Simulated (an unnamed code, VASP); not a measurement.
**One calculation of GaP, two programs**

INCAR

```
PREC = Accurate
ENCUT = 450
EDIFF = 1E-7
ISMEAR = 0
SIGMA = 0.02
LREAL = F
LASPH = T
NELM = 120
ALGO = Normal
ISIF = 2
LWAVE = F
LCHARG = F
GGA = PE
IBRION = 2
NSW = 60
EDIFFG = -0.008
GGA_COMPAT = F
NELMIN = 4
KPAR = 4
```

File KPOINTS:

```
regular mesh
0
Gamma
  8 8 6
```

The input POSCAR:

```
GaP
1.0
    2.7525584901      2.7525584901      0.0000000000
   -2.7525584901      2.7525584901      0.0000000000
    0.2335623329      0.2335623329      5.5051169803
Ga P
2 2
Direct
   -0.0041387053      0.0000000000      0.0002305106
    0.4958612947      0.5000000000      0.5002305106
    0.5041387053      0.0000000000      0.7497694894
    0.0041387053      0.5000000000      0.2497694894
```

Input for the unnamed code:

```yaml
crystal:
  lattice:
    - [2.7525584901, 2.7525584901, 0.0]
    - [-2.7525584901, 2.7525584901, 0.0]
    - [0.2335623329, 0.2335623329, 5.5051169803]
  atoms:
    - { symbol: Ga, position: [-0.0041387053, 0.0, 0.0002305106] }
    - { symbol: Ga, position: [0.4958612947, 0.5, 0.5002305106] }
    - { symbol: P, position: [0.5041387053, 0.0, 0.7497694894] }
    - { symbol: P, position: [0.0041387053, 0.5, 0.2497694894] }
basis:
  ecutwfc: 420
kpoints:
  mp_grid: { grid: [8, 8, 6] }
hamiltonian:
  xc: pbe
scf:
  occupations: { method: gaussian, width: 0.02 }
output:
  forces: true
  stress: true
  eigenvalues: true
relax:
  adjacent_minimum: "off"
  f_tol: 0.008
  max_steps: 40
```

Change from the starting cell: shear of c along a, cell held, atoms relaxed: +6.0 %.

Alike in both runs: task relaxation of the atoms; functional PBE; k mesh 8 × 8 × 6; occupations gaussian, width 0.02 eV; no spin polarisation.

```csv
,VASP,unnamed code
version,VASP 6.6.1,unnamed code
potentials or method,"VASP PAW PBE potentials, release 64 (Ga_d, P), cutoff 450 eV","scalar-relativistic, plane waves, PAW"
valence electrons in the cell,36,36
```

|  | VASP | unnamed code | unnamed code less VASP |
| --- | --- | --- | --- |
| gap on the k mesh at the Fermi level, each at its own relaxed structure (eV) | 0.96 | 0.96 | +0.004 |

The unnamed code's warnings: stress scf threshold loose.

Run times:

- unnamed code: 56 s of wall time on 1 thread of an Arm Neoverse V2, started by `dft run input.yaml --threads 1 --pin off --max-ram 2560MiB --backend cpu --events-out ev --progress --plain --runs-dir out`.

Each time is that of a single run on a shared host, so it is rough. The unnamed code's time covers its whole relaxation, of 3 steps. The unnamed code was a development build.
